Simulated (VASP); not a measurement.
Wanted: the native input for a VASP 6.6.1 run.

```yaml
Task: single point
Functional: r2SCAN
Potentials_or_basis: VASP PAW PBE potentials, release 64 (Al, Ga_d, N)
Cutoff: 520 eV
k_mesh: 6 × 8 × 4
Occupations: gaussian, width 0.05 eV
Spin: no spin polarisation
Dipole_correction: no
Further_INCAR_settings: ALGO = Normal; EDIFF = 1e-06; NBANDS = 41
```

Crystal: AlGa3N4.

```
CELL_PARAMETERS angstrom
5.18663 -0.03785 0.00517
-0.02330 3.18545 0.01741
0.00176 0.03018 5.41757
ATOMIC_POSITIONS crystal
Al 0.02026 0.46350 0.66966
Ga 0.48135 0.52112 0.35489
Ga 0.50156 0.95819 0.78224
Ga 0.00037 0.08683 0.18752
N 0.13383 0.48595 0.33589
N 0.13418 0.92277 0.80443
N 0.60878 0.99698 0.20883
N 0.60726 0.56466 0.65654
```

This cell differs from its parent crystal: atoms moved at random and the cell strained at random.

One way to write it, as run:

POSCAR

```
AlGa3N4
1.0
    5.1866257081     -0.0378506768      0.0051706652
   -0.0233001617      3.1854512070      0.0174129856
    0.0017640333      0.0301752785      5.4175683093
Al Ga N
1 3 4
Direct
    0.0202622729      0.4634951961      0.6696631266
    0.4813530340      0.5211156406      0.3548902188
    0.5015619756     -0.0418080560      0.7822392127
    1.0003669694      0.0868332879      0.1875237355
    0.1338333357      0.4859501795      0.3358877618
    0.1341837826     -0.0772265273      0.8044255125
    0.6087782932     -0.0030189736      0.2088333264
    0.6072603466      0.5646592528      0.6565381058
```

INCAR.step1

```
PREC     = Accurate       # precision mode
ENCUT    = 520            # plane-wave cutoff, eV
ISMEAR   = 0              # smearing method
SIGMA    = 0.05           # smearing width, eV
LREAL    = False          # projectors in reciprocal space
LASPH    = True           # aspherical terms in the spheres
NELM     = 100            # most SCF steps
NBANDS   = 41             # bands
GGA      = PE             # functional
ALGO     = Normal         # electronic algorithm
EDIFF    = 1E-4           # SCF threshold, eV
LWAVE    = True           # write WAVECAR
LCHARG   = False          # write CHGCAR
```

INCAR.step2

```
PREC     = Accurate       # precision mode
ENCUT    = 520            # plane-wave cutoff, eV
EDIFF    = 1E-6           # SCF threshold, eV
ISMEAR   = 0              # smearing method
SIGMA    = 0.05           # smearing width, eV
LREAL    = False          # projectors in reciprocal space
LASPH    = True           # aspherical terms in the spheres
NELM     = 100            # most SCF steps
ALGO     = Normal         # electronic algorithm
ISIF     = 2              # what is computed and relaxed
LWAVE    = False          # write WAVECAR
LCHARG   = True           # write CHGCAR
METAGGA  = R2SCAN         # meta-GGA
LMIXTAU  = True         
LELF     = True           # ELF
LVHAR    = True         
NBANDS   = 41             # bands
ISTART   = 1
```

KPOINTS

```
regular mesh
0
Gamma
  6 8 4
```

Potentials or basis: VASP PAW PBE potentials, release 64 (Al, Ga_d, N).

Run with:

```sh
$ cat potpaw_PBE.64/Al/POTCAR potpaw_PBE.64/Ga_d/POTCAR potpaw_PBE.64/N/POTCAR > POTCAR
$ cp INCAR.step1 INCAR
$ mpirun -np 1 vasp_std > vasp.out
$ cp INCAR.step2 INCAR
$ mpirun -np 1 vasp_std > vasp.out
```

Results of the run:

- Pressure: 22.5 GPa
- Largest force: 14.812 eV/Å
- Band gap on the k mesh: 1.94 eV

Caveat: the cell differs from its parent crystal (atoms moved at random and the cell strained at random); the stress differs along the axes, from 11 to 35 GPa; the PAW data sets were made with another functional, which shifts forces and pressure a little.

Run time: 9.1 min on 1 thread of Intel(R) Xeon(R) 6975P-C (Granite Rapids), with other jobs on the host, peak memory 0.4 GiB.
